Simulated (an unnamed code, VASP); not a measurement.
Two plane-wave programs on ZnO

The input INCAR:

```
SYSTEM = ZnO
ALGO = Normal ; EDIFF = 1E-6
ENCUT = 1340 ; GGA = PE
GGA_COMPAT = .False. ; ISIF = 2
ISMEAR = -5 ; LASPH = .True.
LCHARG = .False. ; LREAL = .False.
LWAVE = .False. ; NBANDS = 26
NELM = 120 ; PREC = Accurate
SIGMA = 0.1
```

Contents of KPOINTS:

```
k-points
0
Gamma
  7 7 4
  0 0 0
```

File POSCAR:

```
ZnO
1.0
    3.2493987200      0.0000000000      0.0000000000
   -1.6246993600      2.8140618400      0.0000000000
    0.0000000000      0.0000000000      5.2038000000
Zn O
2 2
Direct
    0.3333333300      0.6666666700      0.0000000000
    0.6666666700      0.3333333300      0.5000000000
    0.3333333300      0.6666666700      0.3830000000
    0.6666666700      0.3333333300      0.8830000000
```

Input for the unnamed code:

```yaml
crystal:
  lattice:
    - [3.24939872, 0.0, 0.0]
    - [-1.62469936, 2.81406184, 0.0]
    - [0.0, 0.0, 5.2038]
  atoms:
    - { symbol: Zn, position: [0.33333333, 0.66666667, 0.0] }
    - { symbol: Zn, position: [0.66666667, 0.33333333, 0.5] }
    - { symbol: O, position: [0.33333333, 0.66666667, 0.383] }
    - { symbol: O, position: [0.66666667, 0.33333333, 0.883] }
hamiltonian:
  xc: pbe
  pseudopotentials: { kind: paw }
basis:
  ecutwfc: 420
kpoints:
  mp_grid: { grid: [7, 7, 4] }
scf:
  occupations: { method: tetrahedron }
  lower_state_search: "off"
  max_iter: 60
output:
  forces: true
  stress: true
```

Alike in both runs: task single point; functional PBE; k mesh 7 × 7 × 4; occupations tetrahedron; no spin polarisation.

|  | VASP | unnamed code |
| --- | --- | --- |
| version | VASP 6.6.1 | unnamed code |
| potentials or method | VASP PAW PBE potentials, release 64 (Zn, O_h) | PAW, plane waves, scalar-relativistic |
| plane-wave cutoff (eV) | 1340 | 420 |
| valence electrons in the cell | 36 | 36 |

```csv
,VASP,unnamed code,unnamed code less VASP
gap on the k mesh at the Fermi level (eV),0.79,0.80,+0.012
pressure (GPa),5.8,4.9,-0.90
"traceless stress, the component that is largest in VASP (GPa)",-0.13,-0.08,+0.049
rms of the force components (eV/Å),0.036,0.034,-0.0016
```

Atom by atom the forces differ by 0.002 eV/Å (rms over components). With one functional, cell and mesh, what is left measures potentials, basis and numerics. The unnamed code's warnings: band table not solved further, tetrahedron derivatives may miss energy slope.

Cost of the runs:

|  | unnamed code | VASP |
| --- | --- | --- |
| wall time | 1.2 s | not given |
| run on | 2 threads | 1 core |
| processor | Intel Xeon Platinum 8259CL (Skylake/Cascade Lake) | Intel Xeon Platinum 8259CL (Skylake/Cascade Lake) |
| launch command | `dft run input.yaml --threads 2 --pin off --max-ram 5120MiB --backend cpu --events-out ev --progress --plain --runs-dir out` | `mpirun -np 1 vasp_std > vasp.out` |

Each time is that of a single run on a shared host, so it is rough. A run may also have computed things that aren't shown. The unnamed code was a development build. These times show the scale of the cost.
